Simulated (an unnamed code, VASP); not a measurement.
# Au: VASP beside the unnamed code

```xyz
2
Lattice="2.7617 0.0000 0.0000 -1.3808 2.3917 0.0000 0.0000 0.0000 4.6196" Properties=species:S:1:pos:R:3 pbc="T T T"
Au    0.0000    1.5945    1.1549
Au    1.3808    0.7972    3.4647
```

Alike in both runs: task single point; functional LDA; k mesh 14 × 14 × 8; occupations fermi-dirac, width 0.1 eV; no spin polarisation.

```csv
,VASP,unnamed code
version,VASP 6.6.1,unnamed code
potentials or method,"VASP PAW LDA potentials, release 64 (Au), cutoff 520 eV","plane waves (420 eV) with PAW, scalar-relativistic"
valence electrons in the cell,22,38
```

|  | VASP | unnamed code | unnamed code less VASP |
| --- | --- | --- | --- |
| pressure (GPa) | 21.1 | 20.4 | -0.69 |
| traceless stress, the component that is largest in VASP (GPa) | -0.36 | -0.24 | +0.124 |

LDA's correlation is that of Perdew and Zunger in VASP and of Perdew and Wang (1992) in the unnamed code. VASP's potentials hold 22 valence electrons a cell and the unnamed code's 38, so a difference there can come from the potentials and not from the codes.

Neither program's run includes spin-orbit coupling.

Time and hardware:

- unnamed code: 1.8 s of wall time on 2 threads of an Arm Neoverse V1.

Each time is that of a single run on a shared host, so it is rough. A time includes anything else that the run computed. The unnamed code was a development build. These times show the scale of the cost.
